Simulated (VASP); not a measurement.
# LiCl (Fm-3m) in VASP: further runs

LiCl is run at these levels: PBEsol; tasks: elastic constants.

Program: VASP 6.6.1. These are calculated values, not measurements. Logs are shortened: lines on timing, memory, paths and dates and some standing lists are left out, and cuts for length are marked.

### 1 The cell of the first run

It takes space group Fm-3m (No. 225, cubic). The conventional cell has a = 5.018 Å, b = 5.018 Å, c = 5.018 Å, α = 90.00°, β = 90.00°, γ = 90.00°. Within 3.3 Å of Li (site symmetry m-3m) lie 6 Cl at 2.51 Å. Within 3.3 Å of Cl (site symmetry m-3m) lie 6 Li at 2.51 Å.

### 2 Elastic constants, PBEsol

File INCAR:

```
SYSTEM = LiCl
PREC     = Accurate       ! precision mode
ENCUT    = 600            ! plane-wave cutoff, eV
EDIFF    = 1E-8           ! SCF threshold, eV
ISMEAR   = 0              ! smearing method
SIGMA    = 0.01           ! smearing width, eV
LREAL    = .FALSE.        ! projectors in reciprocal space
LASPH    = .TRUE.         ! aspherical terms in the spheres
NELM     = 60             ! most SCF steps
ALGO     = Normal         ! electronic algorithm
ISIF     = 3              ! what is computed and relaxed
LWAVE    = .FALSE.        ! write WAVECAR
LCHARG   = .FALSE.        ! write CHGCAR
GGA      = PS             ! functional
IBRION   = 6              ! ionic algorithm
NFREE    = 2            
POTIM    = 0.015          ! step
NSW      = 1              ! ionic steps
```

File KPOINTS:

```
regular mesh
0
G
  8 8 8
  0 0 0
```

File POSCAR:

```
LiCl
1.0
    0.0000000000      2.5092495239      2.5092495239
    2.5092495239      0.0000000000      2.5092495239
    2.5092495239      2.5092495239      0.0000000000
Li Cl
1 1
Direct
    0.0000000000      0.0000000000      0.0000000000
    0.5000000000      0.5000000000      0.5000000000
```

Potentials or basis: VASP PAW PBE potentials, release 64 (Li_sv, Cl).

Command:

```console
> cat potpaw_PBE.64/Li_sv/POTCAR potpaw_PBE.64/Cl/POTCAR > POTCAR
> mpirun -np 1 vasp_std > vasp.out
```

OUTCAR:

```text
SYSTEM = LiCl
   PREC = Accurate
   ENCUT = 600
   EDIFF = 1E-8
   ISMEAR = 0
   LREAL = .FALSE.
   LASPH = .TRUE.
   NELM = 60
   ISIF = 3
   GGA = PS
   IBRION = 6
   NFREE = 2
   POTIM = 0.015
   NSW = 1

 ion  position               nearest neighbor table
   1  0.000  0.000  0.000-   2 2.51   2 2.51   2 2.51   2 2.51   2 2.51   2 2.51
   2  0.500  0.500  0.500-   1 2.51   1 2.51   1 2.51   1 2.51   1 2.51   1 2.51

  LATTYP: Found a face centered cubic cell.
 ALAT       =     5.0184990478

  Lattice vectors:

 A1 = (   0.0000000000,   2.5092495239,   2.5092495239)
 A2 = (   2.5092495239,   0.0000000000,   2.5092495239)
 A3 = (   2.5092495239,   2.5092495239,   0.0000000000)

Analysis of symmetry for initial positions (statically):
=====================================================================
 Subroutine PRICEL returns:
 Original cell was already a primitive cell.

 Routine SETGRP: Setting up the symmetry group for a
 face centered cubic supercell.

 Subroutine GETGRP returns: Found 48 space group operations
 (whereof 48 operations were pure point group operations)
 out of a pool of 48 trial point group operations.

The static configuration has the point symmetry O_h .

Analysis of symmetry for dynamics (positions and initial velocities):
=====================================================================
 Subroutine PRICEL returns:
 Original cell was already a primitive cell.

 Routine SETGRP: Setting up the symmetry group for a
 face centered cubic supercell.

 Subroutine GETGRP returns: Found 48 space group operations
 (whereof 48 operations were pure point group operations)
 out of a pool of 48 trial point group operations.

The dynamic configuration has the point symmetry O_h .

 Subroutine INISYM returns: Found 48 space group operations
[... 623 lines left out ...]
 k-point    24 :      -0.3750    0.2500    0.1250
  band No.  band energies     occupation
      1     -41.6584      2.00000
      2     -11.7761      2.00000
      3      -1.8166      2.00000
      4      -0.4483      2.00000
      5       0.3854      2.00000
      6       9.2254      0.00000
      7      10.3590      0.00000
      8      11.6419      0.00000
      9      13.0921      0.00000

 [... further k-points ...]

------------------------ aborting loop because EDIFF is reached ----------------------------------------

  FORCE on cell =-STRESS in cart. coord.  units (eV):
  Direction    XX          YY          ZZ          XY          YZ          ZX
  --------------------------------------------------------------------------------------
  -------------------------------------------------------------------------------------
  Total        0.1888014      0.1863415      0.1863415      0.0000000      0.0000000      0.0000000
  in kB        9.5731362      9.4484071      9.4484071      0.0000000      0.0000000      0.0000000
  external PRESSURE =       9.4899835 kB  Pullay stress =       0.0000000 kB
[... 17 lines left out ...]
  FREE ENERGIE OF THE ION-ELECTRON SYSTEM (eV)
  ---------------------------------------------------
  free  energy   TOTEN  =        -7.6364533176 eV

  energy  without entropy=       -7.6364533176  energy(sigma->0) =       -7.63645332

 INTERNAL STRAIN TENSORS FROM STRAINED CELLS
 ============================================

 INTERNAL STRAIN TENSOR FOR ION    1 for displacements in x,y,z  (eV/Angst):
          X           Y           Z          XY          YZ          ZX
  --------------------------------------------------------------------------------
  x    -0.00000     0.00000     0.00000    -0.00000     0.00000    -0.00000
  y    -0.00000     0.00000    -0.00000     0.00000    -0.00000     0.00000
  z     0.00000     0.00000     0.00000     0.00000     0.00000    -0.00000

 INTERNAL STRAIN TENSORS FROM DISPLACED ATOMS
 ============================================

 INTERNAL STRAIN TENSOR FOR ION    1 for displacements in x,y,z  (eV/Angst):
          X           Y           Z          XY          YZ          ZX
  --------------------------------------------------------------------------------
  x     0.00000     0.00000     0.00000     0.00000     0.00000     0.00000
  y     0.00000     0.00000     0.00000     0.00000     0.00000     0.00000
  z     0.00000     0.00000     0.00000     0.00000     0.00000     0.00000

 INTERNAL STRAIN TENSOR FOR ION    2 for displacements in x,y,z  (eV/Angst):
          X           Y           Z          XY          YZ          ZX
  --------------------------------------------------------------------------------
  x     0.00000     0.00000     0.00000     0.00000     0.00000     0.00000
  y     0.00000     0.00000     0.00000     0.00000     0.00000     0.00000
  z     0.00000     0.00000     0.00000     0.00000     0.00000     0.00000

 Eigenvectors and eigenvalues of the dynamical matrix
 ----------------------------------------------------

   1 f  =    6.719150 THz    42.217668 2PiTHz  224.126735 cm-1    27.788161 meV
             X         Y         Z           dx          dy          dz
      0.000000  0.000000  0.000000     0.000000    0.913013    0.000000
      2.509250  2.509250  2.509250     0.000000   -0.407931    0.000000
[... 21 lines left out ...]
   6 f/i=    0.011952 THz     0.075099 2PiTHz    0.398691 cm-1     0.049431 meV
             X         Y         Z           dx          dy          dz
      0.000000  0.000000  0.000000     0.000000    0.000000   -0.407931
      2.509250  2.509250  2.509250     0.000000    0.000000   -0.913013

--------------------------------------------------------------------------------------------------------

 ELASTIC MODULI CONTR FROM IONIC RELAXATION (kBar)
 Direction    XX          YY          ZZ          XY          YZ          ZX
 --------------------------------------------------------------------------------
 XX           0.0000      0.0000      0.0000      0.0000      0.0000      0.0000
 YY           0.0000      0.0000      0.0000      0.0000      0.0000      0.0000
 ZZ           0.0000      0.0000      0.0000      0.0000      0.0000      0.0000
 XY           0.0000      0.0000      0.0000      0.0000      0.0000      0.0000
 YZ           0.0000      0.0000      0.0000      0.0000      0.0000      0.0000
 ZX           0.0000      0.0000      0.0000      0.0000      0.0000      0.0000
 --------------------------------------------------------------------------------

 TOTAL ELASTIC MODULI (kBar)
 Direction    XX          YY          ZZ          XY          YZ          ZX
 --------------------------------------------------------------------------------
 XX         722.0587    215.1873    215.1873      0.0000      0.0000     -0.0000
 YY         215.1873    722.0587    215.1873      0.0000     -0.0000     -0.0000
 ZZ         215.1873    215.1873    722.0587      0.0000      0.0000      0.0000
 XY           0.0000      0.0000      0.0000    266.3538      0.0000      0.0000
 YZ           0.0000     -0.0000      0.0000      0.0000    266.3538     -0.0000
 ZX          -0.0000     -0.0000      0.0000      0.0000     -0.0000    266.3538
 --------------------------------------------------------------------------------
```

Wall time 7 min (1 thread of Intel Xeon Platinum 8259CL at 2.50GHz (Skylake/Cascade Lake), shared host); peak memory 0.23 GiB.

Results:

```yaml
Elastic_constants_C11_C12_C44: 73, 22, 27 GPa
Voigt_bulk_modulus: 39 GPa
Highest_phonon_frequency_at_Γ_LO-TO_splitting_left_out: 224 cm⁻¹
```

Phonon frequencies in cm⁻¹ (negative: imaginary):
```
              q point        frequencies
(0.000, 0.000, 0.000)  0 0 0 224 224 224
```

Elastic tensor in Voigt notation (GPa, in the Cartesian axes of the cell as first typed):
```
73 22 22  0  0  0
22 73 22  0  0  0
22 22 73  0  0  0
 0  0  0 27  0  0
 0  0  0  0 27  0
 0  0  0  0  0 27
```

Clamped-ion elastic tensor (GPa):
```
73 22 22  0  0  0
22 73 22  0  0  0
22 22 73  0  0  0
 0  0  0 27  0  0
 0  0  0  0 27  0
 0  0  0  0  0 27
```

Note on the elastic constants: the cell is under a pressure of 0.95 GPa, the mean of the first three numbers on OUTCAR's first "in kB" line. That line isn't among those quoted here. With IBRION = 6, VASP's tables follow a convention in which the nine constants of the upper-left block (C11, C12, …, C33) lack the cell's pressure, while stability, moduli and sound speeds follow from the slopes of stress against strain, which include it. So 0.95 GPa was added to those nine, and the others, such as C44, are unchanged. That makes C11 73 GPa in place of 72, and the Voigt bulk modulus 39 GPa in place of 38. The table in the OUTCAR excerpt is as VASP printed it.

Caveat: the cutoff is under 1.25 times the usual one of these potentials, so pressure, stress and relaxed cells hold a basis-set (Pulay) error; the PAW data sets were made with another functional, which shifts forces and pressure a little.

### 3 Elastic constants, PBEsol

This run uses another cell than the first one, of 16.22 Å³/atom.

File INCAR:

```
SYSTEM = LiCl
ALGO = Normal
EDIFF = 1E-8
ENCUT = 600
GGA = PS
IBRION = 6
ISIF = 3
ISMEAR = 0
LASPH = .TRUE.
LCHARG = .FALSE.
LREAL = .FALSE.
LWAVE = .FALSE.
NBANDS = 12
NELM = 60
NFREE = 2
NSW = 1
POTIM = 0.015
PREC = Accurate
SIGMA = 0.01
```

File KPOINTS:

```
k-points
0
G
  8 8 8
  0 0 0
```

File POSCAR:

```
LiCl
1.0
    0.0000000000      2.5314058748      2.5314058748
    2.5314058748      0.0000000000      2.5314058748
    2.5314058748      2.5314058748      0.0000000000
Li Cl
1 1
Direct
    0.0000000000      0.0000000000      0.0000000000
    0.5000000000      0.5000000000      0.5000000000
```

Potentials or basis: VASP PAW PBE potentials, release 64 (Li_sv, Cl).

Command:

```console
> cat potpaw_PBE.64/Li_sv/POTCAR potpaw_PBE.64/Cl/POTCAR > POTCAR
> mpirun -np 1 vasp_std > vasp.out
```

OUTCAR:

```text
SYSTEM = LiCl
   EDIFF = 1E-8
   ENCUT = 600
   GGA = PS
   IBRION = 6
   ISIF = 3
   ISMEAR = 0
   LASPH = .TRUE.
   LREAL = .FALSE.
   NELM = 60
   NFREE = 2
   NSW = 1
   POTIM = 0.015
   PREC = Accurate

 ion  position               nearest neighbor table
[... 813 lines left out ...]
   1 f  =    6.200746 THz    38.960434 2PiTHz  206.834613 cm-1    25.644212 meV
             X         Y         Z           dx          dy          dz
      0.000000  0.000000  0.000000     0.000000   -0.000000    0.913382
      2.531406  2.531406  2.531406     0.000000   -0.000000   -0.407104
[... 21 lines left out ...]
   6 f/i=    0.005415 THz     0.034022 2PiTHz    0.180616 cm-1     0.022394 meV
             X         Y         Z           dx          dy          dz
      0.000000  0.000000  0.000000    -0.151781    0.292150    0.239468
      2.531406  2.531406  2.531406    -0.340536    0.655469    0.537272

--------------------------------------------------------------------------------------------------------

 ELASTIC MODULI CONTR FROM IONIC RELAXATION (kBar)
 Direction    XX          YY          ZZ          XY          YZ          ZX
 --------------------------------------------------------------------------------
 XX           0.0000      0.0000      0.0000      0.0000      0.0000      0.0000
 YY           0.0000      0.0000      0.0000      0.0000      0.0000      0.0000
 ZZ           0.0000      0.0000      0.0000      0.0000      0.0000      0.0000
 XY           0.0000      0.0000      0.0000      0.0000      0.0000      0.0000
 YZ           0.0000      0.0000      0.0000      0.0000      0.0000      0.0000
 ZX           0.0000      0.0000      0.0000      0.0000      0.0000      0.0000
 --------------------------------------------------------------------------------

 TOTAL ELASTIC MODULI (kBar)
 Direction    XX          YY          ZZ          XY          YZ          ZX
 --------------------------------------------------------------------------------
 XX         640.5286    206.9939    206.9939     -0.0000      0.0000      0.0000
 YY         206.9939    640.5286    206.9939     -0.0000     -0.0000      0.0000
 ZZ         206.9939    206.9939    640.5286      0.0000      0.0000      0.0000
 XY          -0.0000     -0.0000      0.0000    254.8449      0.0000      0.0000
 YZ           0.0000     -0.0000      0.0000      0.0000    254.8449      0.0000
 ZX           0.0000      0.0000      0.0000      0.0000      0.0000    254.8449
 --------------------------------------------------------------------------------
```

stdout:

```text
POSCAR found type information on POSCAR LiCl
 POSCAR found :  2 types and       2 ions
 scaLAPACK will be used
 -----------------------------------------------------------------------------
|                                                                             |
|                                                                             |
|     You enforced a specific xc type in the INCAR file but a different       |
|     I HOPE YOU KNOW WHAT YOU ARE DOING!                                     |
|                                                                             |
[... 33 lines left out ...]
 Finite differences progress:
 bond charge predicted
 Finite differences progress:
 bond charge predicted
 Finite differences progress:
 bond charge predicted
 Finite differences progress:
 bond charge predicted
 Finite differences progress:
 bond charge predicted
 Finite differences progress:
```

It took 13 min on 1 thread of Intel Xeon Platinum 8259CL at 2.50GHz (Skylake/Cascade Lake), shared host; peak memory 0.26 GiB.

Results:

| Property | Result |
| --- | --- |
| Elastic constants C11, C12, C44 | 64, 21, 25 GPa |
| Voigt bulk modulus | 35 GPa |
| Highest phonon frequency at Γ, LO-TO splitting left out | 207 cm⁻¹ |

Phonon frequencies in cm⁻¹ (negative: imaginary):
| q point | frequencies |
| --- | --- |
| (0.000, 0.000, 0.000) | 0 0 0 207 207 207 |

Elastic tensor in Voigt notation (GPa, in the Cartesian axes of the cell as first typed):
```
64 21 21  0  0  0
21 64 21  0  0  0
21 21 64  0  0  0
 0  0  0 25  0  0
 0  0  0  0 25  0
 0  0  0  0  0 25
```

Clamped-ion elastic tensor (GPa):
```
64 21 21  0  0  0
21 64 21  0  0  0
21 21 64  0  0  0
 0  0  0 25  0  0
 0  0  0  0 25  0
 0  0  0  0  0 25
```

Caveat: the cutoff is under 1.25 times the usual one of these potentials, so pressure, stress and relaxed cells hold a basis-set (Pulay) error; the PAW data sets were made with another functional, which shifts forces and pressure a little.
